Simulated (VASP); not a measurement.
Runs of VASP 6.6.1 on CaB2. The structure is that of space group P6/mmm (No. 191), or close to it. The cells are those of the table. 

| task | cell | k mesh | cutoff (eV) | gap on the mesh (eV) | pressure (GPa) | relaxed volume (Å³/atom) |
| --- | --- | --- | --- | --- | --- | --- |
| single point | a = 3.218, b = 3.218, c = 4.075 Å, angles 90.0, 90.0, 120.0°, 3 atoms | 15 × 15 × 10 | 520 | none | 0.6 | - |
| single point | a = 3.222, b = 3.222, c = 4.067 Å, angles 90.0, 90.0, 120.0°, 3 atoms | 6 × 6 × 6 | 520 | none | 0.6 | - |
| relaxation of cell and atoms | relaxed from a = 3.222, b = 3.222, c = 4.067 Å, angles 90.0, 90.0, 120.0°, 3 atoms | 15 × 15 × 10 | 600 | none | 0.0 | 12.24 |
| relaxation of cell and atoms | relaxed from a = 3.665, b = 3.665, c = 4.057 Å, angles 90.0, 90.0, 120.0°, 3 atoms | 6 × 6 × 6 | 600 | none | 0.2 | (a) |

Alike in all rows: level r2SCAN; potentials or basis VASP PAW PBE potentials, release 64 (Ca_sv, B); no spin polarisation; smearing gaussian 0.1 eV.

**Question.** Estimate the missing entries.

**Answer.** (a) 12.23.

Caveats: some runs use coarse meshes; the PAW data sets were made with another functional, which shifts forces and pressure a little; the volume moved by over 15 % at a fixed basis, so the end points are rough (at least some runs).

A gap of «none» marks levels without a gap at the run's occupations.

Wall times with 3 atoms in the input: r2SCAN single point (2 runs), 38 s to 2.8 min each; r2SCAN cell relaxation (2 runs), 6.6 to 13 min each. They ran on one MPI rank of Intel Xeon Platinum 8259CL (Skylake/Cascade Lake). Launch command: `mpirun -np 1 vasp_std > vasp.out`. Each time covers all that its run computed. The hosts were shared with other jobs, which can slow a run.
